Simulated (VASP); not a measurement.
A run of VASP 6.6.1 is set up as follows.

File INCAR:

```
PREC     = Accurate       # precision mode
ENCUT    = 600            # plane-wave cutoff, eV
EDIFF    = 1E-6           # SCF threshold, eV
ISMEAR   = -1             # smearing method
SIGMA    = 0.1            # smearing width, eV
LREAL    = F              # projectors in reciprocal space
LASPH    = T              # aspherical terms in the spheres
NELM     = 120            # most SCF steps
ALGO     = Normal         # electronic algorithm
ISIF     = 2              # what is computed and relaxed
LWAVE    = F              # write WAVECAR
LCHARG   = F              # write CHGCAR
GGA      = PE             # functional
NBANDS   = 11             # bands
GGA_COMPAT= F
```

The input KPOINTS:

```
Automatic mesh
0
Gamma
  5 5 5
```

Contents of POSCAR:

```
MgSe
1.0
    0.0000000000      2.7560047602      2.7560047602
    2.7560047602      0.0000000000      2.7560047602
    2.7560047602      2.7560047602      0.0000000000
Mg Se
1 1
Direct
    0.0000000000      0.0000000000      0.0000000000
    0.5000000000      0.5000000000      0.5000000000
```

Potentials or basis: VASP PAW PBE potentials, release 64 (Mg, Se).

The run is started by

```sh
$ cat potpaw_PBE.64/Mg/POTCAR potpaw_PBE.64/Se/POTCAR > POTCAR
$ mpirun -np 1 vasp_std > vasp.out
```

(1) What does it give for the band gap on the k mesh?

(2) Predict the pressure.

Answers

(1) 2.14 eV (least direct gap 2.37 eV).

(2) -0.1 GPa.

Caveat: an odd mesh through Γ misses points on the zone boundary, where band edges can lie.

The PBE single point behind this (2 atoms in its input) took 7.7 s of wall time on one MPI rank of Intel Xeon Platinum 8259CL (Skylake/Cascade Lake). The host was shared, so the time is rough.
